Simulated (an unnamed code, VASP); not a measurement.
Two plane-wave programs on Si4PI

```xyz
6
Lattice="5.6058 0.0000 0.0000 -2.8029 4.8547 0.0000 0.0000 0.0000 4.2139" Properties=species:S:1:pos:R:3 pbc="T T T"
Si    2.8029    1.6182    0.0000
Si    4.3352    2.5029    2.1070
Si    1.2706    2.5029    2.1070
Si    2.8029   -0.1511    2.1070
P     0.0000    3.2365    0.0000
I     0.0000    0.0000    0.0000
```

Change from the starting cell: species swapped into the TmAlNi4 type (P-6m2, No. 187).

Alike in both runs: functional PBE; k mesh 3 × 3 × 4; occupations gaussian, width 0.1 eV; no spin polarisation.

The unnamed code relaxed the structure, and its values are those at the end. VASP's run is a single point on that final structure, the one shown.

|  | VASP | unnamed code |
| --- | --- | --- |
| version | VASP 6.6.1 | unnamed code |
| potentials or method | VASP PAW PBE potentials, release 64 (Si, P, I) | scalar-relativistic, plane waves, PAW |
| plane-wave cutoff (eV) | 520 | 420 |
| valence electrons in the cell | 28 | 38 |

The unnamed code gave:

```
gap on the k mesh at the Fermi level (eV) : none
pressure (GPa)                            : 0.1
rms of the force components (eV/Å)        : 0.002
```

Q: Which values does VASP return?

A: gap on the k mesh at the Fermi level (eV): none; pressure (GPa): 0.1; rms of the force components (eV/Å): 0.004.

A gap of «none» marks a metal or a gap that the smearing closes. With one functional, cell and mesh, what is left measures potentials, basis and numerics. VASP's potentials hold 28 valence electrons a cell and the unnamed code's 38, so a difference there can come from the potentials and not from the codes.

The k mesh is coarse, so the values compare programs but aren't converged. Neither program's run includes spin-orbit coupling.

Cost of the runs:

- unnamed code: 41 s of wall time on 1 thread of an Arm Neoverse N1, started by `dft run input.yaml --threads 1 --pin off --max-ram 2560MiB --backend cpu --events-out ev --progress --plain --runs-dir out`.

Each run was timed once on a shared host, so it is rough. The unnamed code's time covers its whole relaxation, of 6 steps. The unnamed code was a development build.
